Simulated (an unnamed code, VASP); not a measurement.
PtRh2: VASP beside the unnamed code

```
CELL_PARAMETERS angstrom
1.59287 0.91965 4.81089
-1.59287 0.91965 4.81089
0.00000 -1.83929 4.81089
ATOMIC_POSITIONS crystal
Rh 0.75000 0.75000 0.75000
Rh 0.25000 0.25000 0.25000
Pt 0.00000 0.00000 0.00000
```

Alike in both runs: task relaxation of cell and atoms; functional PBE; k mesh 6 × 6 × 6; occupations gaussian, width 0.1 eV; no spin polarisation.

```csv
,VASP,unnamed code
version,VASP 6.6.1,unnamed code
potentials or method,"VASP PAW PBE potentials, release 64 (Rh_pv, Pt), cutoff 600 eV","scalar-relativistic, plane waves, PAW"
valence electrons in the cell,40,52
```

```csv
,VASP,unnamed code,unnamed code less VASP
"gap on the k mesh at the Fermi level, each at its own relaxed structure (eV)",none,none,-
relaxed volume (Å³/atom),17.31,14.63,-2.679
relaxed cell length with the largest relative difference (Å),4.594,6.920,+2.3256
```

A gap of «none» marks a metal or a gap that the smearing closes. One of these differences is far larger than is usual between the two programs; its cause wasn't traced. VASP's potentials hold 40 valence electrons a cell and the unnamed code's 52, so a difference there can come from the potentials and not from the codes.

The k mesh is coarse, so the values compare programs but aren't converged. Spin-orbit coupling is off throughout. Noted on VASP's run: the volume moved by over 15 %.

Cost of the runs:

|  | VASP | unnamed code |
| --- | --- | --- |
| wall time | not given | 46 s |
| run on | 1 core | 1 thread |
| processor | Intel Xeon 6975P-C (Granite Rapids) | Intel Xeon at 2.7 GHz |
| launch command | `mpirun -np 1 vasp_std > vasp.out` | `dft run input.yaml --threads 1 --pin off --max-ram 2560MiB --backend cpu --events-out ev --progress --plain --runs-dir out` |

Each run was timed once on a shared host, so it is rough. The unnamed code's time covers its whole relaxation, of 18 steps. The unnamed code was a development build.
